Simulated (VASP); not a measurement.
# Ag in VASP: single point with PBE

Aim: the single point of Ag with PBE.

Program: VASP 6.6.1. These are calculated values, not measurements. Logs are shortened: lines on timing, memory, paths and dates and some standing lists are left out, and cuts for length are marked.

## Step 1: The cell of the first run

The cell holds a slab with vacuum, 4 atoms: a = 3.003 Å, b = 3.003 Å, c = 34.137 Å, α = 90.00°, β = 90.00°, γ = 120.00°.

## Step 2: Single point, PBE

INCAR reads:

```
SYSTEM = Ag
PREC = Accurate
ENCUT = 400
EDIFF = 1E-6
ISMEAR = 1
SIGMA = 0.1
LREAL = .FALSE.
LASPH = .TRUE.
NELM = 120
ALGO = Normal
ISIF = 2
LWAVE = .FALSE.
LCHARG = .FALSE.
LDIPOL = .TRUE.
IDIPOL = 3
DIPOL = 0.5 0.5 0.712
GGA = PE
NBANDS = 30
GGA_COMPAT = .FALSE.
NELMDL = -8
```

KPOINTS reads:

```
regular mesh
0
G
  15 15 1
  0 0 0
```

POSCAR reads:

```
Ag
1.0
    3.0028735933      0.0000000291      0.0000000000
   -1.5014368219      2.6005648016      0.0000000000
    0.0000000000      0.0000000000     34.1374279839
Ag
4
Direct
    0.3333333333      0.6666666667      0.6085677658
    1.0000000000      0.0000000000      0.6783810204
    0.6666666667      0.3333333333      0.7470099729
    0.3333333333      0.6666666667      0.8155382204
```

Potentials or basis: VASP PAW PBE potentials, release 64 (Ag).

Run with:

```
$ cat potpaw_PBE.64/Ag/POTCAR > POTCAR
$ mpirun -np 1 vasp_std > vasp.out
```

OUTCAR:

```text
SYSTEM = Ag
   PREC = Accurate
   ENCUT = 400
   EDIFF = 1E-6
   ISMEAR = 1
   LREAL = .FALSE.
   LASPH = .TRUE.
   NELM = 120
   ISIF = 2
   GGA = PE
   NELMDL = -8

 ion  position               nearest neighbor table
   1  0.333  0.667  0.609-   2 2.95   2 2.95   2 2.95
   2  0.000  0.000  0.678-   3 2.91   3 2.91   3 2.91   1 2.95   1 2.95   1 2.95
   3  0.667  0.333  0.747-   4 2.91   4 2.91   4 2.91   2 2.91   2 2.91   2 2.91
   4  0.333  0.667  0.816-   3 2.91   3 2.91   3 2.91

  LATTYP: Found a hexagonal cell.
 ALAT       =     3.0028735933
 C/A-ratio  =    11.3682534157

  Lattice vectors:

 A1 = (   3.0028735933,   0.0000000291,   0.0000000000)
 A2 = (  -1.5014368219,   2.6005648016,   0.0000000000)
 A3 = (   0.0000000000,   0.0000000000,  34.1374279839)

Analysis of symmetry for initial positions (statically):
=====================================================================
 Subroutine PRICEL returns:
 Original cell was already a primitive cell.

 Routine SETGRP: Setting up the symmetry group for a
 hexagonal supercell.

 Subroutine GETGRP returns: Found  6 space group operations
 (whereof  6 operations were pure point group operations)
 out of a pool of 24 trial point group operations.

The static configuration has the point symmetry C_3v.

Analysis of symmetry for dynamics (positions and initial velocities):
=====================================================================
 Subroutine PRICEL returns:
 Original cell was already a primitive cell.

 Routine SETGRP: Setting up the symmetry group for a
 hexagonal supercell.

 Subroutine GETGRP returns: Found  6 space group operations
 (whereof  6 operations were pure point group operations)
 out of a pool of 24 trial point group operations.

The dynamic configuration has the point symmetry C_3v.

 Subroutine INISYM returns: Found  6 space group operations
 (whereof  6 operations are pure point group operations),
 and found     1 'primitive' translations

----------------------------------------------------------------------------------------

                                     Primitive cell

  volume of cell :     266.5849

  direct lattice vectors                    reciprocal lattice vectors
     3.002873593  0.000000029  0.000000000     0.333014349  0.192265928  0.000000000
    -1.501436822  2.600564802  0.000000000    -0.000000004  0.384531850  0.000000000
     0.000000000  0.000000000 34.137427984     0.000000000  0.000000000  0.029293361

  length of vectors
     3.002873593  3.002873593 34.137427984     0.384531850  0.384531850  0.029293361

  position of ions in fractional coordinates (direct lattice)
     0.333333333  0.666666667  0.608567766
     0.000000000  0.000000000  0.678381020
     0.666666667  0.333333333  0.747009973
     0.333333333  0.666666667  0.815538220

  ion indices of the primitive-cell ions
   primitive index   ion index
                 1           1
                 2           2
                 3           3
                 4           4

----------------------------------------------------------------------------------------

 KPOINTS: regular mesh

Automatic generation of k-mesh.
 Grid dimensions read from file:
 generate k-points for:   15   15    1

 Generating k-lattice:

  Cartesian coordinates                     Fractional coordinates (reciprocal lattice)
     0.022200957  0.012817729  0.000000000     0.066666667  0.000000000  0.000000000
    -0.000000000  0.025635457  0.000000000     0.000000000  0.066666667  0.000000000
     0.000000000  0.000000000  0.029293361     0.000000000  0.000000000  1.000000000

  Length of vectors
     0.025635457  0.025635457  0.029293361

  Shift w.r.t. Gamma in fractional coordinates (k-lattice)
     0.000000000  0.000000000  0.000000000

 Subroutine IBZKPT returns following result:
 ===========================================

 Found     27 irreducible k-points:

 Following reciprocal coordinates:
            Coordinates               Weight
  0.000000  0.000000  0.000000      1.000000
  0.066667 -0.000000  0.000000      6.000000
  0.133333  0.000000  0.000000      6.000000
  0.200000 -0.000000  0.000000      6.000000
  0.266667  0.000000  0.000000      6.000000
  0.333333 -0.000000  0.000000      6.000000
[... 16 lines left out ...]
  0.333333  0.200000  0.000000     12.000000
  0.400000  0.200000  0.000000      6.000000
 [... further k-points ...]
   k-points           NKPTS =     27   k-points in BZ     NKDIM =     27   number of bands    NBANDS=     30
   number of dos      NEDOS =    301   number of ions     NIONS =      4
   total plane-waves  NPLWV =  89600
   dimension x,y,z NGX =    20 NGY =   20 NGZ =  224
   dimension x,y,z NGXF=    40 NGYF=   40 NGZF=  448
   ions per type =               4
   NGX,Y,Z   is equivalent  to a cutoff of  11.07, 11.07, 10.91 a.u.
   NGXF,Y,Z  is equivalent  to a cutoff of  22.14, 22.14, 21.82 a.u.
 SYSTEM =  Ag
   PREC   = accura    normal or accurate (medium, high low for compatibility)
   ISTART =      0    job   : 0-new  1-cont  2-samecut
   ICHARG =      2    charge: 1-file 2-atom 10-const
   ISPIN  =      1    spin polarized calculation?
   LNONCOLLINEAR =      F non collinear calculations
   LSORBIT =      F    spin-orbit coupling
   LASPH  =      T    aspherical Exc in radial PAW
   ENCUT  =  400.0 eV  29.40 Ry    5.42 a.u.   4.90  4.90 55.67*2*pi/ulx,y,z
   NELM   =    120;   NELMIN=  2; NELMDL= -8     # of ELM steps
   EDIFF  = 0.1E-05   stopping-criterion for ELM
   LREAL  =      F    real-space projection
   EDIFFG = 0.1E-04   stopping-criterion for IOM
   NSW    =      0    number of steps for IOM
   IBRION =     -1    ionic relax: 0-MD 1-quasi-New 2-CG
   NFREE  =      0    steps in history (QN), initial steepest desc. (CG)
   ISIF   =      2    stress and relaxation
   ISYM   =      2    0-nonsym 1-usesym 2-fastsym
   POTIM  = 0.5000    time-step for ionic-motion
   TEBEG  =    0.0;   TEEND  =   0.0 temperature during run
   PSTRESS=    0.0 pullay stress
   NELECT =      44.0000    total number of electrons
   NUPDOWN=      -1.0000    fix difference up-down
   EMIN   =  10.00;   EMAX   =-10.00  energy-range for DOS
   EFERMI =   0.00;   METHOD = LEGACY
   ISMEAR =     1;   SIGMA  =   0.10  broadening in eV -4-tet -1-fermi 0-gaus
   EFERMI_NEDOS =   21; number of points for ismear=-14 and -15
   IALGO  =     38    algorithm
   IMIX   =      4    mixing-type and parameters
     AMIX     =   0.40;   BMIX     =  1.00
     AMIX_MAG =   1.60;   BMIX_MAG =  1.00
  volume/ion in A,a.u.               =      66.65       449.75
  Fermi-wavevector in a.u.,A,eV,Ry     =   0.898009  1.696990 10.972005  0.806420
  Thomas-Fermi vector in A             =   2.020664
   LORBIT       =      0    0 simple, 1 ext, 2 COOP (PROOUT), +10 PAW based schemes
   GGA     = PE    functional components
   LHFCALC =     F    Hartree Fock is set to
   AEXX    =    0.0000 exact exchange contribution
   IVDW    =     0    specifies the selected vdW correction
   LEPSILON=     F    determine dielectric tensor
   LRPA    =     F    only Hartree local field effects (RPA)
 non-spin polarized calculation
 Methfessel and Paxton  Order N= 1 SIGMA  =   0.10
  energy-cutoff  :      400.00
  volume of cell :      266.58
 maximum number of plane-waves:      4921
 NGX is ok and might be reduce to    20

 dipolmoment           0.000000      0.000000      0.004731 electrons x Angstroem

 number of electron      43.9999995 magnetization

 dipolmoment           0.000000      0.000000     -0.000893 electrons x Angstroem

 Free energy of the ion-electron system (eV)
  ---------------------------------------------------
  ext. energy  EPLUGINS =         0.00000000
  ---------------------------------------------------
  free energy    TOTEN  =       -10.09144199 eV

  energy without entropy =      -10.09042835  energy(sigma->0) =      -10.09110411

 E-fermi :  -1.0310     XC(G=0):  -3.7554

 val. band max:       -1.1318205086   @ k =   0.4000   0.0667   0.0000
 cond. band min:      -1.0262934973   @ k =   0.2667   0.2667   0.0000
 fundamental gap:      0.1055270113
 Fermi energy:        -1.0310029320

 k-point     1 :       0.0000    0.0000    0.0000
  band No.  band energies     occupation
      1      -8.0153      2.00000
      2      -7.1214      2.00000
      3      -6.8623      2.00000
      4      -6.6750      2.00000
      5      -5.7060      2.00000
      6      -5.7060      2.00000
[... 22 lines left out ...]
     29       3.6352      0.00000
     30       4.3534      0.00000

 k-point     2 :       0.0667   -0.0000    0.0000
  band No.  band energies     occupation
      1      -7.9058      2.00000
      2      -7.0323      2.00000
      3      -6.7843      2.00000
      4      -6.5992      2.00000
      5      -5.7735      2.00000
      6      -5.7249      2.00000
[... 22 lines left out ...]
     29       3.7285      0.00000
     30       4.4524      0.00000

 k-point     3 :       0.1333    0.0000    0.0000
  band No.  band energies     occupation
      1      -7.5963      2.00000
      2      -6.8091      2.00000
      3      -6.5734      2.00000
      4      -6.4108      2.00000
      5      -5.9217      2.00000
      6      -5.7992      2.00000
[... 22 lines left out ...]
     29       4.0093      0.00000
     30       4.7494      0.00000

 k-point     4 :       0.2000   -0.0000    0.0000
  band No.  band energies     occupation
      1      -7.1703      2.00000
      2      -6.6125      2.00000
      3      -6.3931      2.00000
      4      -6.2315      2.00000
      5      -6.0158      2.00000
      6      -5.8703      2.00000
[... 616 lines left out ...]
     29       6.2247      0.00000
     30       6.7656      0.00000

 k-point    23 :       0.3333    0.2000    0.0000
  band No.  band energies     occupation
      1      -6.6740      2.00000
      2      -6.5542      2.00000
      3      -6.4719      2.00000
      4      -6.1986      2.00000
      5      -6.0763      2.00000
      6      -6.0214      2.00000
[... 22 lines left out ...]
     29       6.0968      0.00000
     30       6.6690      0.00000

 k-point    24 :       0.4000    0.2000    0.0000
  band No.  band energies     occupation
      1      -6.7046      2.00000
      2      -6.5544      2.00000
      3      -6.4947      2.00000
      4      -6.1953      2.00000
      5      -6.1330      2.00000
      6      -6.0321      2.00000
[... 22 lines left out ...]
     29       5.7401      0.00000
     30       6.4048      0.00000

 [... further k-points ...]

------------------------ aborting loop because EDIFF is reached ----------------------------------------

 vacuum level on the upper side and lower side of the slab       (xc-potential included)        -0.017         0.003

  FORCE on cell =-STRESS in cart. coord.  units (eV):
  Direction    XX          YY          ZZ          XY          YZ          ZX
  --------------------------------------------------------------------------------------
  -------------------------------------------------------------------------------------
  Total       -2.6507102     -2.6507102     -0.7912864      0.0000000     -0.0000000      0.0000000
  in kB      -15.9307895    -15.9307895     -4.7556376      0.0000000     -0.0000000      0.0000000
  external PRESSURE =     -12.2057389 kB  Pullay stress =       0.0000000 kB

 VOLUME and BASIS-vectors are now :
 -----------------------------------------------------------------------------
  energy-cutoff  :      400.00
  volume of cell :      266.58
      direct lattice vectors                 reciprocal lattice vectors
     3.002873593  0.000000029  0.000000000     0.333014349  0.192265928  0.000000000
    -1.501436822  2.600564802  0.000000000    -0.000000004  0.384531850  0.000000000
     0.000000000  0.000000000 34.137427984     0.000000000  0.000000000  0.029293361

 POSITION                                       TOTAL-FORCE (eV/Angst)
 -----------------------------------------------------------------------------------
     -0.00000      1.73371     20.77494        -0.000000      0.000000      0.172601
      0.00000      0.00000     23.15818         0.000000     -0.000000     -0.157017
      1.50144      0.86685     25.50100         0.000000     -0.000000      0.047764
     -0.00000      1.73371     27.84038        -0.000000      0.000000     -0.063348
 -----------------------------------------------------------------------------------
    total drift:                                0.000000     -0.000000     -0.000727

  FREE ENERGIE OF THE ION-ELECTRON SYSTEM (eV)
  ---------------------------------------------------
  free  energy   TOTEN  =       -10.0914419917 eV

  energy  without entropy=      -10.0904283488  energy(sigma->0) =      -10.09110411

 vacuum level on the upper side and lower side of the slab         3.273         3.293
```

Wall time 6.3 min (1 thread of Intel Xeon 8481C, shared host); peak memory 0.34 GiB.

What came out:

| Property | Result |
| --- | --- |
| Free energy | -10.0914 eV |
| Largest force | 0.173 eV/Å |
| Band gap on the k mesh | zero (bands 22 and 23 overlap by 6.06 eV) |

Forces on the atoms (eV/Å):
```
Ag   0.000  0.000  0.173
Ag   0.000  0.000 -0.157
Ag   0.000  0.000  0.048
Ag   0.000  0.000 -0.063
```

The gap in the log of VASP goes by the Fermi energy; the results here count the filled bands.